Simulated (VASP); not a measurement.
The system is Ca2C.

```xyz
3
Lattice="0.0391 3.1286 3.1286 3.1286 0.0391 3.1286 3.1677 3.1677 0.0000" Properties=species:S:1:pos:R:3 pbc="T T T"
C     0.0000    0.0000    0.0000
Ca    1.5838    1.5838    1.5643
Ca    4.7515    4.7515    4.6929
```

This cell differs from its parent crystal: shear xy strain +2.5%.

Base run:

```yaml
Program: VASP 6.6.1
Functional: r2SCAN
Potentials_or_basis: VASP PAW PBE potentials, release 64 (C, Ca_sv)
Cutoff: 520 eV
k_mesh: 8 × 8 × 8
Occupations: gaussian, width 0.01 eV
Spin: no spin polarisation
```

Its results: band gap on the k mesh 0.36 eV; pressure 0.4 GPa; largest force 0.008 eV/Å.

Q: The run is repeated on the same cell with these changes: functional from r2SCAN to PBE; occupations from gaussian, width 0.01 eV to fermi-dirac, width 0.02 eV. What comes out?

A: Band gap on the k mesh 0.17 eV; pressure 1.0 GPa; largest force 0.005 eV/Å.

Caveats: the structure was generated, so it needn't be the stable form of Ca2C; semilocal functionals underestimate gaps, and a narrow one can read as zero; the PAW data sets were made with another functional, which shifts forces and pressure a little (at least some runs).

A k mesh can miss the band edges.

Wall times with 3 atoms in the input: PBE single point, 4.3 min; r2SCAN single point, 17 min. They ran on one MPI rank of AMD EPYC 7R43 (Zen 3). Launch command: `mpirun -np 1 vasp_std > vasp.out`. This isn't a like-for-like benchmark. The hosts were shared with other jobs, which can slow a run.
